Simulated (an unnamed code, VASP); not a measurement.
## Two plane-wave programs on Si

```
CELL_PARAMETERS angstrom
3.24057 -6.70530 0.00000
3.24057 6.70530 0.00000
0.00000 0.00000 3.85931
ATOMIC_POSITIONS crystal
Si 0.14857 0.48392 0.00000
Si 0.85143 0.51608 0.00000
Si 0.51608 0.85143 0.00000
Si 0.48392 0.14857 0.00000
Si 0.90451 0.72669 0.50000
Si 0.09549 0.27331 0.50000
Si 0.27331 0.09549 0.50000
Si 0.72669 0.90451 0.50000
```

Alike in both runs: functional PBE; k mesh 6 × 6 × 10; occupations gaussian, width 0.02 eV; no spin polarisation.

The unnamed code relaxed the structure, and its values are those at the end. VASP's run is a single point on that final structure, the one shown.

```csv
,VASP,unnamed code
version,VASP 6.6.1,unnamed code
potentials or method,"VASP PAW PBE potentials, release 64 (Si)","scalar-relativistic, plane waves, PAW"
plane-wave cutoff (eV),520,420
valence electrons in the cell,32,32
```

|  | VASP | unnamed code | unnamed code less VASP |
| --- | --- | --- | --- |
| gap on the k mesh at the Fermi level (eV) | 0.53 | 0.53 | -0.001 |
| least direct gap on the mesh (eV) | 0.93 | 0.93 | -0.002 |
| pressure (GPa) | -0.1 | 0.0 | +0.08 |

The functional is the same, so the differences come from potentials, cutoffs and numerics.

Run times:

|  | unnamed code | VASP |
| --- | --- | --- |
| wall time | 93 s | not given |
| run on | 1 thread | 1 core |
| processor | Arm Neoverse V1 | Intel Xeon 8259CL |
| launch command | `dft run input.yaml --threads 1 --pin off --max-ram 2560MiB --backend cpu --events-out ev --progress --plain --runs-dir out` | `mpirun -np 1 vasp_std > vasp.out` |

Each time is that of a single run on a host shared with other jobs, which can slow it. The unnamed code's time covers its whole relaxation, of 4 steps. The unnamed code was a development build. These times show the scale of the cost.
